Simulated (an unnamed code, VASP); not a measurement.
## Two plane-wave programs on PbF2

INCAR

```
SYSTEM = PbF2
PREC = Accurate
ENCUT = 520
EDIFF = 1E-7
ISMEAR = 0
SIGMA = 0.05
LREAL = .FALSE.
LASPH = .TRUE.
NELM = 80
ALGO = Normal
ISIF = 2
LWAVE = .FALSE.
LCHARG = .FALSE.
GGA = PE
NBANDS = 21
```

The input KPOINTS:

```
regular mesh
0
G
  10 10 10
  0 0 0
```

Contents of POSCAR:

```
PbF2
1.0
    0.0000000000      3.0003645022      3.0003645022
    3.0003645022      0.0000000000      3.0003645022
    3.0003645022      3.0003645022      0.0000000000
Pb F
1 2
Direct
    0.0000000000      0.0000000000      0.0000000000
    0.2633317135      0.2366682865      0.2633317135
    0.7500000000      0.7500000000      0.7500000000
```

Input for the unnamed code:

```yaml
crystal:
  lattice:
    - [0.0, 3.0003645022, 3.0003645022]
    - [3.0003645022, 0.0, 3.0003645022]
    - [3.0003645022, 3.0003645022, 0.0]
  atoms:
    - { symbol: Pb, position: [0.0, 0.0, 0.0] }
    - { symbol: F, position: [0.2633317135, 0.2366682865, 0.2633317135] }
    - { symbol: F, position: [0.75, 0.75, 0.75] }
basis:
  ecutwfc: 420
  ecutrho_ratio: 4
kpoints:
  mp_grid: { grid: [10, 10, 10] }
hamiltonian:
  xc: pbe
scf:
  occupations: { method: gaussian, width: 0.05 }
output:
  forces: true
  stress: true
  eigenvalues: true
  write_density: true
  write_potential: true
  elf: true
  volumetric_format: npy
```

Alike in both runs: task single point; functional PBE; k mesh 10 × 10 × 10; occupations gaussian, width 0.05 eV; no spin polarisation.

```csv
,VASP,unnamed code
version,VASP 6.6.1,unnamed code
potentials or method,"VASP PAW PBE potentials, release 64 (Pb_d, F)","scalar-relativistic, plane waves, PAW"
plane-wave cutoff (eV),520,420
valence electrons in the cell,28,28
```

```csv
,VASP,unnamed code,unnamed code less VASP
gap on the k mesh at the Fermi level (eV),4.36,4.36,+0.006
least direct gap on the mesh (eV),4.54,4.54,+0.002
pressure (GPa),-0.1,0.1,+0.21
"traceless stress, the component that is largest in VASP (GPa)",-0.51,-0.50,+0.009
rms of the force components (eV/Å),0.077,0.076,-0.0005
```

Atom by atom the forces differ by 0.001 eV/Å (rms over components).

Spin-orbit coupling is off throughout.

Time and hardware:

|  | unnamed code | VASP |
| --- | --- | --- |
| wall time | 1.7 s | not given |
| run on | 4 threads | 1 core |
| processor | AMD EPYC 9R45 (Zen 5) | Intel Xeon 8259CL |
| launch command | `dft run input.yaml --threads 4 --pin off --max-ram 7168MiB --backend cpu --events-out ev --progress --plain --runs-dir out` | `mpirun -np 1 vasp_std > vasp.out` |

Each time is that of a single run on a host shared with other jobs, which can slow it. A time includes anything else that the run computed. The unnamed code was a development build. These times show the scale of the cost.
